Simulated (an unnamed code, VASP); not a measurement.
# Two plane-wave programs on Cu

Contents of INCAR:

```
SYSTEM = Cu
ALGO = Fast ; EDIFF = 1E-6
ENCUT = 520 ; GGA = PS
ISIF = 2 ; ISMEAR = 0
LASPH = .TRUE. ; LCHARG = .TRUE.
LELF = .TRUE. ; LREAL = .FALSE.
LVHAR = .TRUE. ; LWAVE = .FALSE.
NBANDS = 18 ; NELM = 100
PREC = Accurate ; SIGMA = 0.15
```

The input KPOINTS:

```
k-points
0
G
  20 20 20
  0 0 0
```

Contents of POSCAR:

```
Cu
1.0
    1.2672022376     -4.1354331308      0.0000000000
    1.2672022376      4.1354331308      0.0000000000
    0.0000000000      0.0000000000      2.4754955235
Cu
2
Direct
    0.1338666500      0.8661333500      0.2500000000
    0.8661333500      0.1338666500      0.7500000000
```

Input for the unnamed code:

```yaml
crystal:
  lattice:
    - [1.2672022376, -4.1354331308, 0.0]
    - [1.2672022376, 4.1354331308, 0.0]
    - [0.0, 0.0, 2.4754955235]
  atoms:
    - { symbol: Cu, position: [0.13386665, 0.86613335, 0.25] }
    - { symbol: Cu, position: [0.86613335, 0.13386665, 0.75] }
basis:
  ecutwfc: 420
kpoints:
  mp_grid: { grid: [20, 20, 20] }
hamiltonian:
  xc: pbesol
scf:
  occupations: { method: gaussian, width: 0.15 }
output:
  forces: true
  stress: true
  eigenvalues: true
  write_density: true
  write_potential: true
  elf: true
  volumetric_format: npy
```

Change from the starting cell: strain +0.040 along x and y, +0.000 along z, atoms carried along.

Alike in both runs: task single point; functional PBEsol; k mesh 20 × 20 × 20; occupations gaussian, width 0.15 eV; no spin polarisation.

|  | VASP | unnamed code |
| --- | --- | --- |
| version | VASP 6.6.1 | unnamed code |
| potentials or method | VASP PAW PBE potentials, release 64 (Cu) | scalar-relativistic, plane waves, PAW |
| plane-wave cutoff (eV) | 520 | 420 |
| valence electrons in the cell | 22 | 38 |

```csv
,VASP,unnamed code,unnamed code less VASP
gap on the k mesh at the Fermi level (eV),none,none,-
pressure (GPa),-9.8,-10.5,-0.72
"traceless stress, the component that is largest in VASP (GPa)",3.90,3.86,-0.041
rms of the force components (eV/Å),0.057,0.060,+0.0025
```

VASP's potentials were made for PBE, not for PBEsol. Atom by atom the forces differ by 0.003 eV/Å (rms over components). A gap of «none» marks a metal or a gap that the smearing closes. The functional is the same, so the differences come from potentials, cutoffs and numerics. VASP's potentials hold 22 valence electrons a cell and the unnamed code's 38, so a difference there can come from the potentials and not from the codes.

Cost of the runs:

|  | unnamed code | VASP |
| --- | --- | --- |
| wall time | 50 s | not given |
| run on | 1 thread | 1 core |
| processor | Intel Xeon at 2.7 GHz | Intel Xeon 8259CL |
| launch command | `dft run input.yaml --threads 1 --pin off --max-ram 2560MiB --backend cpu --events-out ev --progress --plain --runs-dir out` | `mpirun -np 1 vasp_std > vasp.out` |

Each run was timed once on a shared host, so it is rough. A time includes anything else that the run computed. The unnamed code was a development build. These times show the scale of the cost.
